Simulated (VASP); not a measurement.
A run of VASP 6.6.1 is set up as follows.

File POSCAR:

```
KCl
1.0
    3.7708086018      0.0000000000      0.0000000000
    0.0000000000      3.7708086018      0.0000000000
    0.0000000000      0.0000000000      3.7708086018
K Cl
1 1
Direct
    0.0000000000      0.0000000000      0.0000000000
    0.5000000000      0.5000000000      0.5000000000
```

Contents of INCAR.step1:

```
PREC = Accurate
ENCUT = 500
EDIFF = 1E-8
ISMEAR = 0
SIGMA = 0.01
LREAL = False
LASPH = True
NELM = 60
ALGO = Normal
LWAVE = True
LCHARG = False
GGA = PE
```

The input INCAR.step2:

```
PREC = Accurate
ENCUT = 500
EDIFF = 1E-8
ISMEAR = 0
SIGMA = 0.01
LREAL = False
LASPH = True
NELM = 1
ALGO = Exact
LWAVE = True
LCHARG = False
GGA = PE
NBANDS = 231
LOPTICS = True
ISTART = 1
```

Contents of INCAR.step3:

```
PREC = Accurate
ENCUT = 500
EDIFF = 1E-8
ISMEAR = 0
SIGMA = 0.01
LREAL = False
LASPH = True
ALGO = EVGW0
LWAVE = False
LCHARG = False
GGA = PE
NELMGW = 1
NBANDS = 231
ENCUTGW = 150.0
NOMEGA = 96
PRECFOCK = Fast
ISTART = 1
NBANDSGW = 16
OMEGAMAX = 20
```

Contents of KPOINTS:

```
Automatic mesh
0
Gamma
  4 4 4
```

Potentials or basis: VASP PAW PBE potentials, release 64 (K_sv_GW, Cl_GW).

Launch:

```sh
$ cat potpaw_PBE.64/K_sv_GW/POTCAR potpaw_PBE.64/Cl_GW/POTCAR > POTCAR
$ cp INCAR.step1 INCAR
$ mpirun -np 1 vasp_std > vasp.out
$ cp INCAR.step2 INCAR
$ mpirun -np 1 vasp_std > vasp.out
$ cp INCAR.step3 INCAR
$ mpirun -np 1 vasp_std > vasp.out
```

Task: What does it give for the quasiparticle gap?

Result: 7.66 eV.

Task: What does it give for the least direct quasiparticle gap?

Result: 7.91 eV.

Task: Predict the least direct gap of the starting levels on the mesh.

Result: 5.24 eV.

Task: Predict the band gap of the starting levels on the mesh.

Result: 5.03 eV.

Caveat: the k points lie up to 0.42 Å⁻¹ apart; bands, screening cutoff and mesh are small and nothing is extrapolated, so the quasiparticle values aren't converged.

Timing: the VASP run behind this (2 atoms in its input) took 3 min on one MPI rank of Intel Xeon 6975P-C (Granite Rapids). The host was shared, so the time is rough.
